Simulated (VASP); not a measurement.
TiSi: single point with PBEsol

The system is TiSi.

```
Ti Si
1.0
     1.78894   -2.08586    0.00000
     1.78894    2.08586    0.00000
     0.00000    0.00000    3.86099
Ti Si
1 1
Direct
  0.50000 0.50000 0.00000
  0.00000 0.00000 0.50000
```

This cell differs from its parent crystal: strain -0.015 along x and y, +0.015 along z.

| Item | Value |
| --- | --- |
| Program | VASP 6.6.1 |
| Task | single point |
| Functional | PBEsol |
| Potentials or basis | VASP PAW PBE potentials, release 64 (Ti_sv, Si) |
| Cutoff | 520 eV |
| k mesh | 18 × 18 × 12 |
| Occupations | gaussian, width 0.15 eV |
| Spin | no spin polarisation |

```json
{
 "Pressure": "-2.8 GPa",
 "Band gap on the k mesh": "zero (bands 8 and 9 overlap by 1.70 eV)"
}
```

Stress tensor (GPa, compression positive):
```
-1.33  0.00  0.00
 0.00 -2.43  0.00
 0.00  0.00 -4.58
```

Levels at points of the mesh, in eV from the Fermi level:
```tsv
k point	band 4	band 5	band 6	band 7	band 8	band 9	band 10	band 11	band 12	band 13
(0.00, 0.00, 0.00)	-32.37	-11.87	-2.55	-1.98	-1.14	1.76	2.42	3.06	5.55	6.14
(0.50, 0.00, 0.00)	-32.39	-7.58	-6.42	-3.04	-0.87	1.79	2.43	4.37	4.67	4.97
(0.50, 0.50, 0.00)	-32.81	-5.67	-3.76	-1.43	-1.30	-0.99	-0.36	2.83	3.13	4.40
(0.00, 0.00, 0.50)	-32.37	-10.59	-6.58	-0.88	0.33	0.82	1.83	3.13	7.08	8.29
(0.50, 0.00, 0.50)	-32.39	-7.95	-4.96	-2.54	-1.76	1.24	1.92	2.00	3.18	6.06
(0.50, 0.50, 0.50)	-32.83	-4.90	-3.84	-3.31	-2.96	2.08	2.61	2.69	3.91	4.40
```

It took 76 s on 1 thread of Intel(R) Xeon(R) 6975P-C (Granite Rapids), with other jobs on the host, peak memory 0.36 GiB.

Caveat: the cell differs from its parent crystal (strain -0.015 along x and y, +0.015 along z); the PAW data sets were made with another functional, which shifts forces and pressure a little.
